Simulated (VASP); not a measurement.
Ga16N15 (a cell with a defect), 31 atoms in the cell. The cell holds a defect, 31 atoms: a = 6.360 Å, b = 6.360 Å, c = 10.332 Å, α = 90.00°, β = 90.00°, γ = 120.00°.  This cell differs from its parent crystal: atoms taken out, then relaxed in part.

| Quantity | Value |
| --- | --- |
| Program | VASP 6.6.1 |
| Task | single point |
| Functional | PBE |
| Potentials or basis | VASP PAW PBE potentials, release 64 (Ga_d, N) |
| Cutoff | 520 eV |
| k mesh | 4 × 4 × 2 |
| Occupations | fermi-dirac, width 0.01 eV |
| Spin | collinear spin |
| Starting moments | [0.5, 0.0, 0.0, 0.0, 0.0, 0.0, 0.0, 0.0, 0.5, 0.0, 0.5, 0.0, 0.5, 0.0, 0.0, 0.0, 0.0, 0.0, 0.0, 0.0, 0.0, 0.0, 0.0, 0.0, 0.0, 0.0, 0.0, 0.0, 0.0, 0.0, 0.0] μB |
| Dipole correction | no |
| Charge | 2 |
| Further INCAR settings | LREAL = Auto; ALGO = Normal; EDIFF = 1e-06; NBANDS = 166; NELECT = 281.0 |

Potentials or basis: VASP PAW PBE potentials, release 64 (Ga_d, N).

Run with:

```console
$ cat potpaw_PBE.64/Ga_d/POTCAR potpaw_PBE.64/N/POTCAR > POTCAR
$ mpirun -np 4 vasp_std > vasp.out
```

Hardware: 4 MPI ranks on Intel(R) Xeon(R) Platinum 8488C (Sapphire Rapids) (shared host).

**Question.** How long does it take, and how much memory?

**Answer.** Wall time 8.9 min on 4 MPI ranks on Intel(R) Xeon(R) Platinum 8488C (Sapphire Rapids), with other jobs on the host, peak memory 0.95 GiB a rank. Counts: scf iterations 19, k points 8.
